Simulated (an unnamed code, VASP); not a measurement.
# Two plane-wave programs on Sr

The input INCAR:

```
PREC = Accurate
ENCUT = 520
EDIFF = 1E-6
ISMEAR = -1
SIGMA = 0.1
LREAL = F
LASPH = T
NELM = 60
ALGO = Normal
ISIF = 2
LWAVE = F
LCHARG = F
GGA = CA
NBANDS = 22
```

The input KPOINTS:

```
Automatic mesh
0
Gamma
  6 6 9
```

The input POSCAR:

```
Sr
1.0
    6.4873883404      0.0000000000      0.0000000000
   -3.2436941702      5.6182431070      0.0000000000
    0.0000000000      0.0000000000      3.8551569595
Sr
3
Direct
    0.0000000000      0.0000000000      0.0000000000
    0.3333333333      0.6666666667      0.5000000000
    0.6666666667      0.3333333333      0.5000000000
```

Input for the unnamed code:

```yaml
crystal:
  lattice:
    - [6.4873883404, 0.0, 0.0]
    - [-3.2436941702, 5.618243107, 0.0]
    - [0.0, 0.0, 3.8551569595]
  atoms:
    - { symbol: Sr, position: [0.0, 0.0, 0.0] }
    - { symbol: Sr, position: [0.3333333333, 0.6666666667, 0.5] }
    - { symbol: Sr, position: [0.6666666667, 0.3333333333, 0.5] }
hamiltonian:
  xc: lda
  pseudopotentials:
    kind: paw
    paw:
      Sr: "pseudopotentials/Sr.paw"
basis:
  ecutwfc: 420
  fft_grid_basis: typed
kpoints:
  mp_grid: { grid: [6, 6, 9], shift: [0, 0, 0] }
magnetization:
  spin_polarized: false
scf:
  occupations: { method: fermi_dirac, width: 0.1 }
  lower_state_search: "off"
output:
  stress: true
  write_density: true
  write_potential: true
  elf: true
  volumetric_format: npy
```

Alike in both runs: task single point; functional LDA; k mesh 6 × 6 × 9; occupations fermi-dirac, width 0.1 eV; no spin polarisation.

```csv
,VASP,unnamed code
version,VASP 6.6.1,unnamed code
potentials or method,"VASP PAW LDA potentials, release 64 (Sr_sv)","plane waves (420 eV) with PAW, scalar-relativistic"
plane-wave cutoff (eV),520,420
valence electrons in the cell,30,30
```

The unnamed code gave:

* pressure (GPa): 0.6
* traceless stress, the component that is largest in VASP (GPa): -0.07

Q: Estimate VASP's values.

A: Pressure (GPa): 0.6; traceless stress, the component that is largest in VASP (GPa): -0.08.

The unnamed code warns that its potentials were made for another functional, while VASP's fit it. LDA's correlation is that of Perdew and Zunger in VASP and of Perdew and Wang (1992) in the unnamed code.

Time and hardware:

- unnamed code: 4.1 s of wall time on 2 threads of an Arm Neoverse V2.

Each time is that of a single run on a host shared with other jobs, which can slow it. A run may also have computed things that aren't shown. The unnamed code was a development build. These times show the scale of the cost.
